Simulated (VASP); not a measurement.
Here is a VASP 6.6.1 calculation.

The input INCAR:

```
  PREC = Accurate
  ENCUT = 520
  EDIFF = 1E-6
  ISMEAR = 0
  SIGMA = 0.05
  LREAL = F
  LASPH = T
  NELM = 150
  ALGO = Normal
  ISIF = 2
  LWAVE = F
  LCHARG = F
  LMAXMIX = 4
  LDAU = T
  LDAUTYPE = 2
  LDAUL = 2 -1
  LDAUU = 4 0
  LDAUJ = 0 0
  LDAUPRINT = 1
  GGA = PE
  NBANDS = 33
```

File KPOINTS:

```
regular mesh
0
Gamma
  8 8 8
```

File POSCAR:

```
TiO2
1.0
   -1.9404500000      1.9404500000      5.1507000000
    1.9404500000     -1.9404500000      5.1507000000
    1.9404500000      1.9404500000     -5.1507000000
Ti O
2 4
Direct
    0.0000000000      0.0000000000      0.0000000000
    0.7500000000      0.2500000000      0.5000000000
    0.2052277854      0.2052277854      0.0000000000
    0.9552277854      0.4552277854      0.5000000000
    0.5447722146      0.0447722146      0.5000000000
    0.7947722146      0.7947722146      0.0000000000
```

Potentials or basis: VASP PAW PBE potentials, release 64 (Ti_sv, O).

The run is started by

```bash
$ cat potpaw_PBE.64/Ti_sv/POTCAR potpaw_PBE.64/O/POTCAR > POTCAR
$ mpirun -np 1 vasp_std > vasp.out
```

(1) Predict the largest force.

(2) Predict the band gap on the k mesh.

(3) What does it give for the pressure?

Answers

(1) 0.503 eV/Å.

(2) 2.43 eV (least direct gap 2.72 eV).

(3) -11.1 GPa.

Caveat: the stress differs along the axes, from -16 to -9 GPa.

Time and hardware: the PBE+U single point behind this (6 atoms in its input) took 8.8 min of wall time on one MPI rank of Intel Xeon 8259CL. The host was shared with other jobs.
